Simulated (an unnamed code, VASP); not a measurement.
**One calculation of P, two programs**

```
P
1.0
     2.47085   -2.47093    0.00000
     2.47085    2.47093    0.00000
     0.00000    0.00000    4.96236
P
4
Direct
  0.75000 0.25000 0.02132
  0.75000 0.25000 0.47868
  0.25000 0.75000 0.97868
  0.25000 0.75000 0.52132
```

Alike in both runs: functional PBE; k mesh 14 × 14 × 10; occupations gaussian, width 0.1 eV; no spin polarisation.

The unnamed code relaxed the structure, and its values are those at the end. VASP's run is a single point on that final structure, the one shown.

|  | VASP | unnamed code |
| --- | --- | --- |
| version | VASP 6.6.1 | unnamed code |
| potentials or method | VASP PAW PBE potentials, release 64 (P) | scalar-relativistic, plane waves, PAW |
| plane-wave cutoff (eV) | 520 | 420 |
| valence electrons in the cell | 20 | 20 |

|  | VASP | unnamed code | unnamed code less VASP |
| --- | --- | --- | --- |
| gap on the k mesh at the Fermi level (eV) | none | none | - |
| pressure (GPa) | -0.3 | 0.0 | +0.25 |
| rms of the force components (eV/Å) | 0.020 | 0.000 | -0.0195 |

A gap of «none» marks a metal or a gap that the smearing closes. The functional is the same, so the differences come from potentials, cutoffs and numerics.

Run times:

- unnamed code: 125 s of wall time on 1 thread of an Arm Neoverse V2, started by `dft run input.yaml --threads 1 --pin off --max-ram 2560MiB --backend cpu --events-out ev --progress --plain --runs-dir out`.

Each run was timed once on a host shared with other jobs, which can slow it. The unnamed code's time covers its whole relaxation, of 9 steps. The unnamed code was a development build.
